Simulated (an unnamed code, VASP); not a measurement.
# Ta3Si in VASP and in the unnamed code

Contents of INCAR:

```
SYSTEM = Ta3Si
PREC = Accurate
ENCUT = 600
EDIFF = 1E-6
ISMEAR = 0
SIGMA = 0.1
LREAL = .False.
LASPH = .True.
NELM = 100
ALGO = Normal
ISIF = 3
LWAVE = .False.
LCHARG = .False.
GGA = PE
IBRION = 2
NSW = 90
EDIFFG = -0.04
```

File KPOINTS:

```
regular mesh
0
Gamma
  6 6 6
  0 0 0
```

The input POSCAR:

```
Ta3Si
1.0
    2.7874618823      1.6093418681      5.1755556506
   -2.7874618823      1.6093418681      5.1755556506
    0.0000000000     -3.2186837363      5.1755556506
Ta Si
6 2
Direct
    0.0820000000      0.4153000000      0.7487000000
    0.7487000000      0.0820000000      0.4153000000
    0.4153000000      0.7487000000      0.0820000000
    0.9180000000      0.5847000000      0.2513000000
    0.2513000000      0.9180000000      0.5847000000
    0.5847000000      0.2513000000      0.9180000000
    0.3333000000      0.3333000000      0.3333000000
    0.6667000000      0.6667000000      0.6667000000
```

Input for the unnamed code:

```yaml
crystal:
  lattice:
    - [2.7874618823, 1.6093418681, 5.1755556506]
    - [-2.7874618823, 1.6093418681, 5.1755556506]
    - [0.0, -3.2186837363, 5.1755556506]
  atoms:
    - { symbol: Ta, position: [0.082, 0.4153, 0.7487] }
    - { symbol: Ta, position: [0.7487, 0.082, 0.4153] }
    - { symbol: Ta, position: [0.4153, 0.7487, 0.082] }
    - { symbol: Ta, position: [0.918, 0.5847, 0.2513] }
    - { symbol: Ta, position: [0.2513, 0.918, 0.5847] }
    - { symbol: Ta, position: [0.5847, 0.2513, 0.918] }
    - { symbol: Si, position: [0.3333, 0.3333, 0.3333] }
    - { symbol: Si, position: [0.6667, 0.6667, 0.6667] }
basis:
  ecutwfc: 420
kpoints:
  mp_grid: { grid: [6, 6, 6] }
hamiltonian:
  xc: pbe
scf:
  occupations: { method: gaussian, width: 0.1 }
  lower_state_search: "off"
output:
  forces: true
  stress: true
  eigenvalues: true
relax:
  adjacent_minimum: "off"
  f_tol: 0.04
  max_steps: 70
  cell: { stress_tol: 0.4 }
```

Alike in both runs: task relaxation of cell and atoms; functional PBE; k mesh 6 × 6 × 6; occupations gaussian, width 0.1 eV; no spin polarisation.

```csv
,VASP,unnamed code
version,VASP 6.6.1,unnamed code
potentials or method,"VASP PAW PBE potentials, release 64 (Ta_pv, Si), cutoff 600 eV","scalar-relativistic, plane waves, PAW"
valence electrons in the cell,74,86
```

VASP gave:

```
gap on the k mesh at the Fermi level, each at its own relaxed structure (eV) : none
relaxed volume (Å³/atom)                                                     : 18.67
relaxed length of the cell vector where the two differ most (Å)              : 6.466
```

Estimate the unnamed code's values.

gap on the k mesh at the Fermi level, each at its own relaxed structure (eV): none; relaxed volume (Å³/atom): 18.65; relaxed length of the cell vector where the two differ most (Å): 6.454.

A gap of «none» marks a metal or a gap that the smearing closes. VASP's potentials hold 74 valence electrons a cell and the unnamed code's 86, so a difference there can come from the potentials and not from the codes.

Neither program's run includes spin-orbit coupling.
